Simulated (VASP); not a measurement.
# InSb (I-4m2) in VASP: single point with HSE06

Aim: the single point of InSb with HSE06.

Everything below comes from runs of VASP 6.6.1. Logs are shortened: lines on timing, memory, paths and dates and some standing lists are left out, and cuts for length are marked.

**1. The cell of the first run**

It takes space group I-4m2 (No. 119, tetragonal). The conventional cell has a = 4.777 Å, b = 4.777 Å, c = 6.344 Å, α = 90.00°, β = 90.00°, γ = 90.00°. Within 3.8 Å of In (site symmetry -4m2) lie 4 Sb at 2.87 Å. Within 3.8 Å of Sb (site symmetry -4m2) lie 4 In at 2.87 Å.

**2. Single point, HSE06 (epitaxial xy strain +3.0%)**

POSCAR reads:

```
InSb
1.0
    0.0000000000      3.3778984092      3.1718515037
    3.3778984092      0.0000000000      3.1718515037
    3.3778984092      3.3778984092      0.0000000000
In Sb
1 1
Direct
    0.0000000000      0.0000000000      0.0000000000
    0.2500000000      0.2500000000      0.2500000000
```

INCAR.step1 reads:

```
SYSTEM = InSb
PREC = Accurate
ENCUT = 400
EDIFF = 1E-5
ISMEAR = -1
SIGMA = 0.02
LREAL = .False.
LASPH = .True.
NELM = 120
ALGO = Normal
ISIF = 2
LWAVE = .True.
LCHARG = .False.
GGA = PE
NBANDS = 21
GGA_COMPAT = .False.
```

INCAR.step2 reads:

```
SYSTEM = InSb
PREC = Accurate
ENCUT = 400
EDIFF = 1E-6
ISMEAR = -1
SIGMA = 0.02
LREAL = .False.
LASPH = .True.
NELM = 120
ALGO = Normal
ISIF = 2
LWAVE = .False.
LCHARG = .False.
GGA = PE
LHFCALC = .True.
HFSCREEN = 0.2079
PRECFOCK = Normal
ISTART = 1
NBANDS = 21
GGA_COMPAT = .False.
```

KPOINTS reads:

```
Automatic mesh
0
Gamma
  4 4 4
  0 0 0
```

Potentials or basis: VASP PAW PBE potentials, release 64 (In_d, Sb_d_GW).

The run is started by

```bash
$ cat potpaw_PBE.64/In_d/POTCAR potpaw_PBE.64/Sb_d_GW/POTCAR > POTCAR
$ cp INCAR.step1 INCAR
$ mpirun -np 1 vasp_std > vasp.out
$ cp INCAR.step2 INCAR
$ mpirun -np 1 vasp_std > vasp.out
```

OUTCAR:

```text
SYSTEM = InSb
   PREC = Accurate
   ENCUT = 400
   EDIFF = 1E-6
   ISMEAR = -1
   LREAL = .False.
   LASPH = .True.
   NELM = 120
   ISIF = 2
   GGA = PE
   LHFCALC = .True.
   HFSCREEN = 0.2079
   PRECFOCK = Normal
   ISTART = 1

 ion  position               nearest neighbor table
   1  0.000  0.000  0.000-   2 2.87   2 2.87   2 2.87   2 2.87
   2  0.250  0.250  0.250-   1 2.87   1 2.87   1 2.87   1 2.87

  LATTYP: Found a body centered tetragonal cell.
 ALAT       =     4.7770697426
 C/A-ratio  =     1.3279485855

  Lattice vectors:

 A1 = (   0.0000000000,  -3.3778984092,  -3.1718515037)
 A2 = (   0.0000000000,   3.3778984092,  -3.1718515037)
 A3 = (   3.3778984092,   0.0000000000,   3.1718515037)

Analysis of symmetry for initial positions (statically):
=====================================================================
 Subroutine PRICEL returns:
 Original cell was already a primitive cell.

 Routine SETGRP: Setting up the symmetry group for a
 body centered tetragonal supercell.

 Subroutine GETGRP returns: Found  8 space group operations
 (whereof  8 operations were pure point group operations)
 out of a pool of 16 trial point group operations.

The static configuration has the point symmetry D_2d.

Analysis of symmetry for dynamics (positions and initial velocities):
=====================================================================
 Subroutine PRICEL returns:
 Original cell was already a primitive cell.

 Routine SETGRP: Setting up the symmetry group for a
 body centered tetragonal supercell.

 Subroutine GETGRP returns: Found  8 space group operations
 (whereof  8 operations were pure point group operations)
 out of a pool of 16 trial point group operations.

The dynamic configuration has the point symmetry D_2d.

 Subroutine INISYM returns: Found  8 space group operations
 (whereof  8 operations are pure point group operations),
 and found     1 'primitive' translations

----------------------------------------------------------------------------------------

                                     Primitive cell

  volume of cell :      72.3829

  direct lattice vectors                    reciprocal lattice vectors
     0.000000000  3.377898409  3.171851504    -0.148021029  0.148021029  0.157636636
     3.377898409  0.000000000  3.171851504     0.148021029 -0.148021029  0.157636636
     3.377898409  3.377898409  0.000000000     0.148021029  0.148021029 -0.157636636

  length of vectors
     4.633663737  4.633663737  4.777069743     0.262049154  0.262049154  0.262049154

  position of ions in fractional coordinates (direct lattice)
     0.000000000  0.000000000  0.000000000
     0.250000000  0.250000000  0.250000000

  ion indices of the primitive-cell ions
   primitive index   ion index
                 1           1
                 2           2

----------------------------------------------------------------------------------------

 KPOINTS: Automatic mesh

Automatic generation of k-mesh.
 Grid dimensions read from file:
 generate k-points for:    4    4    4

 Generating k-lattice:

  Cartesian coordinates                     Fractional coordinates (reciprocal lattice)
    -0.037005257  0.037005257  0.039409159     0.250000000 -0.000000000  0.000000000
     0.037005257 -0.037005257  0.039409159    -0.000000000  0.250000000  0.000000000
     0.037005257  0.037005257 -0.039409159     0.000000000  0.000000000  0.250000000

  Length of vectors
     0.065512289  0.065512289  0.065512289

  Shift w.r.t. Gamma in fractional coordinates (k-lattice)
     0.000000000  0.000000000  0.000000000

 Subroutine IBZKPT returns following result:
 ===========================================

 Found     13 irreducible k-points:

 Following reciprocal coordinates:
            Coordinates               Weight
  0.000000  0.000000  0.000000      1.000000
  0.250000  0.000000  0.000000      8.000000
  0.500000  0.000000  0.000000      4.000000
  0.250000  0.250000  0.000000      2.000000
  0.500000  0.250000  0.000000      8.000000
 -0.250000  0.250000  0.000000      4.000000
  0.500000  0.500000  0.000000      1.000000
  0.250000  0.000000  0.250000      4.000000
  0.500000  0.000000  0.250000     16.000000
 -0.250000  0.000000  0.250000      8.000000
 -0.250000  0.500000  0.250000      4.000000
  0.500000  0.000000  0.500000      2.000000
 -0.250000  0.250000  0.500000      2.000000
   k-points           NKPTS =     13   k-points in BZ     NKDIM =     64   number of bands    NBANDS=     21
   number of dos      NEDOS =    301   number of ions     NIONS =      2
   total plane-waves  NPLWV =  28800
   dimension x,y,z NGX =    30 NGY =   30 NGZ =   32
   dimension x,y,z NGXF=    60 NGYF=   60 NGZF=   64
   ions per type =               1   1
   NGX,Y,Z   is equivalent  to a cutoff of  10.76, 10.76, 11.14 a.u.
   NGXF,Y,Z  is equivalent  to a cutoff of  21.53, 21.53, 22.27 a.u.
 SYSTEM =  InSb
   PREC   = accura    normal or accurate (medium, high low for compatibility)
   ISTART =      1    job   : 0-new  1-cont  2-samecut
   ICHARG =      0    charge: 1-file 2-atom 10-const
   ISPIN  =      1    spin polarized calculation?
   LNONCOLLINEAR =      F non collinear calculations
   LSORBIT =      F    spin-orbit coupling
   LASPH  =      T    aspherical Exc in radial PAW
   ENCUT  =  400.0 eV  29.40 Ry    5.42 a.u.   7.56  7.56  7.79*2*pi/ulx,y,z
   NELM   =    120;   NELMIN=  2; NELMDL=  0     # of ELM steps
   EDIFF  = 0.1E-05   stopping-criterion for ELM
   LREAL  =      F    real-space projection
   EDIFFG = 0.1E-04   stopping-criterion for IOM
   NSW    =      0    number of steps for IOM
   IBRION =     -1    ionic relax: 0-MD 1-quasi-New 2-CG
   NFREE  =      0    steps in history (QN), initial steepest desc. (CG)
   ISIF   =      2    stress and relaxation
   ISYM   =      3    0-nonsym 1-usesym 2-fastsym
   POTIM  = 0.5000    time-step for ionic-motion
   TEBEG  =    0.0;   TEEND  =   0.0 temperature during run
   PSTRESS=    0.0 pullay stress
   NELECT =      28.0000    total number of electrons
   NUPDOWN=      -1.0000    fix difference up-down
   EMIN   =  10.00;   EMAX   =-10.00  energy-range for DOS
   EFERMI =   0.00;   METHOD = LEGACY
   ISMEAR =    -1;   SIGMA  =   0.02  broadening in eV -4-tet -1-fermi 0-gaus
   EFERMI_NEDOS =   21; number of points for ismear=-14 and -15
   IALGO  =     38    algorithm
   IMIX   =      1    mixing-type and parameters
     AMIX     =   0.40;   BMIX     =  1.00
     AMIX_MAG =   1.60;   BMIX_MAG =  1.00
  volume/ion in A,a.u.               =      36.19       244.23
  Fermi-wavevector in a.u.,A,eV,Ry     =   1.192840  2.254141 19.359282  1.422867
  Thomas-Fermi vector in A             =   2.328869
   LORBIT       =      0    0 simple, 1 ext, 2 COOP (PROOUT), +10 PAW based schemes
   GGA     = PE    functional components
   LHFCALC =     T    Hartree Fock is set to
   PRECFOCK=normal    Normal, Fast or Accurate (Low or Medium for compatibility)
   ENCUT4O =  -1.0   cutoff for four orbital integrals eV
   NKREDX  =     1    reduce k-point grid by
   NKREDY  =     1    reduce k-point grid by
   NKREDZ  =     1    reduce k-point grid by
   AEXX    =    0.2500 exact exchange contribution
   HFSCREEN=    0.2079 screening length (either q_TF or 0.3 A-1)
   HFSCREENC=   0.2079 screening length for correlation (either q_TF or 0.3 A-1)
   ENCUTFOCK=  -1.0 apply spherical cutoff to Coloumb kernel
   IVDW    =     0    specifies the selected vdW correction
   LEPSILON=     F    determine dielectric tensor
   LRPA    =     F    only Hartree local field effects (RPA)
 non-spin polarized calculation
  energy-cutoff  :      400.00
  volume of cell :       72.38
 maximum number of plane-waves:      1331
  NGX = 24; NGY = 24; NGZ = 24

 number of electron      28.0000009 magnetization

 Free energy of the ion-electron system (eV)
  ---------------------------------------------------
  ext. energy  EPLUGINS =         0.00000000
  ---------------------------------------------------
  free energy    TOTEN  =        -8.12223941 eV

  energy without entropy =       -8.12218174  energy(sigma->0) =       -8.12221058

 E-fermi :   3.4834     XC(G=0):  -7.1646

 val. band max:        3.3867301240   @ k =   0.0000   0.0000   0.0000
 cond. band min:       3.5801102095   @ k =   0.0000   0.0000   0.0000
 fundamental gap:      0.1933800855
 Fermi energy:         3.4834353252

 k-point     1 :       0.0000    0.0000    0.0000
  band No.  band energies     occupation
      1     -27.3130      2.00000
      2     -27.3130      2.00000
      3     -27.3109      2.00000
      4     -27.2987      2.00000
      5     -27.2943      2.00000
      6     -12.9629      2.00000
[... 13 lines left out ...]
     20      11.9222      0.00000
     21      12.5986      0.00000

 k-point     2 :       0.2500    0.0000    0.0000
  band No.  band energies     occupation
      1     -27.3126      2.00000
      2     -27.3125      2.00000
      3     -27.3106      2.00000
      4     -27.2986      2.00000
      5     -27.2940      2.00000
      6     -12.9747      2.00000
[... 13 lines left out ...]
     20      11.2819      0.00000
     21      11.6519      0.00000

 k-point     3 :       0.5000    0.0000    0.0000
  band No.  band energies     occupation
      1     -27.3123      2.00000
      2     -27.3120      2.00000
      3     -27.3104      2.00000
      4     -27.2985      2.00000
      5     -27.2936      2.00000
      6     -12.9900      2.00000
[... 13 lines left out ...]
     20      13.1105      0.00000
     21      13.5822      0.00000
[... 193 lines left out ...]
 k-point    12 :       0.5000    0.0000    0.5000
  band No.  band energies     occupation
      1     -27.3141      2.00000
      2     -27.3107      2.00000
      3     -27.3096      2.00000
      4     -27.2983      2.00000
      5     -27.2935      2.00000
      6     -13.0172      2.00000
[... 13 lines left out ...]
     20      13.8815      0.00000
     21      14.8213      0.00000

 k-point    13 :      -0.2500    0.2500    0.5000
  band No.  band energies     occupation
      1     -27.3125      2.00000
      2     -27.3123      2.00000
      3     -27.3096      2.00000
      4     -27.2981      2.00000
      5     -27.2937      2.00000
      6     -13.0067      2.00000
[... 13 lines left out ...]
     20      13.3872      0.00000
     21      14.1740      0.00000

------------------------ aborting loop because EDIFF is reached ----------------------------------------

  FORCE on cell =-STRESS in cart. coord.  units (eV):
  Direction    XX          YY          ZZ          XY          YZ          ZX
  --------------------------------------------------------------------------------------
  -------------------------------------------------------------------------------------
  Total       -0.8040441     -0.8040441     -0.0968667      0.0000000      0.0000000      0.0000000
  in kB      -17.7973122    -17.7973122     -2.1441195      0.0000000      0.0000000      0.0000000
  external PRESSURE =     -12.5795813 kB  Pullay stress =       0.0000000 kB

 VOLUME and BASIS-vectors are now :
 -----------------------------------------------------------------------------
  energy-cutoff  :      400.00
  volume of cell :       72.38
      direct lattice vectors                 reciprocal lattice vectors
     0.000000000  3.377898409  3.171851504    -0.148021029  0.148021029  0.157636636
     3.377898409  0.000000000  3.171851504     0.148021029 -0.148021029  0.157636636
     3.377898409  3.377898409  0.000000000     0.148021029  0.148021029 -0.157636636

 POSITION                                       TOTAL-FORCE (eV/Angst)
 -----------------------------------------------------------------------------------
      0.00000      0.00000      0.00000         0.000000     -0.000000     -0.000000
      1.68895      1.68895      1.58593        -0.000000      0.000000      0.000000
 -----------------------------------------------------------------------------------
    total drift:                                0.000034      0.000017      0.000005

  FREE ENERGIE OF THE ION-ELECTRON SYSTEM (eV)
  ---------------------------------------------------
  free  energy   TOTEN  =        -8.1222394081 eV

  energy  without entropy=       -8.1221817447  energy(sigma->0) =       -8.12221058
```

Run time: 8.8 min. Hardware: 1 thread of AMD EPYC 9R45 (Zen 5), shared host; peak memory 0.28 GiB.

What came out:

| Item | Value |
| --- | --- |
| Free energy | -8.1222 eV |
| Pressure | -1.3 GPa |
| Band gap on the k mesh | 0.19 eV |

Stress tensor (GPa, compression positive):
```
-1.78  0.00  0.00
 0.00 -1.78  0.00
 0.00  0.00 -0.21
```

Caveat: the cell differs from its parent crystal (epitaxial xy strain +3.0%); the PAW data sets were made with another functional, which shifts forces and pressure a little; spin-orbit coupling is left out, which moves the levels of the heavy elements.
